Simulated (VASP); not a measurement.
A run of VASP 6.6.1 is set up as follows.

The input INCAR:

```
PREC = Accurate
ENCUT = 400
EDIFF = 1E-6
ISMEAR = 0
SIGMA = 0.03
LREAL = False
LASPH = True
NELM = 120
ALGO = Normal
ISIF = 2
LWAVE = False
LCHARG = True
LDIPOL = True
IDIPOL = 3
DIPOL = 0.5 0.5 0.289
LELF = True
LVHAR = True
LVACPOTAV = True
NBANDS = 12
GGA_COMPAT = False
NELMDL = -8
```

File KPOINTS:

```
Automatic mesh
0
Gamma
  12 12 1
```

Contents of POSCAR:

```
As
1.0
    3.5128969156      0.0000000000      0.0000000000
   -1.7564484578      3.0422579698      0.0000000000
    0.0000000000      0.0000000000     26.6000000028
As
2
Direct
    0.3333333333      0.6666666667      0.2634995711
    0.6666666667      0.3333333333      0.3154477973
```

Potentials or basis: VASP PAW LDA potentials, release 64 (As).

Launch:

```sh
$ cat potpaw_LDA.64/As/POTCAR > POTCAR
$ mpirun -np 1 vasp_std > vasp.out
```

Estimate the largest force.

0.131 eV/Å.

What does it give for the band gap on the k mesh?

1.43 eV (least direct gap 2.11 eV).

Forces on the atoms (eV/Å):
```
As   0.000  0.000 -0.131
As   0.000  0.000  0.131
```

The LDA single point behind this (2 atoms in its input) needed 44 s (wall time) on one MPI rank of Intel Xeon 8481C. The host was shared, so the time is rough.
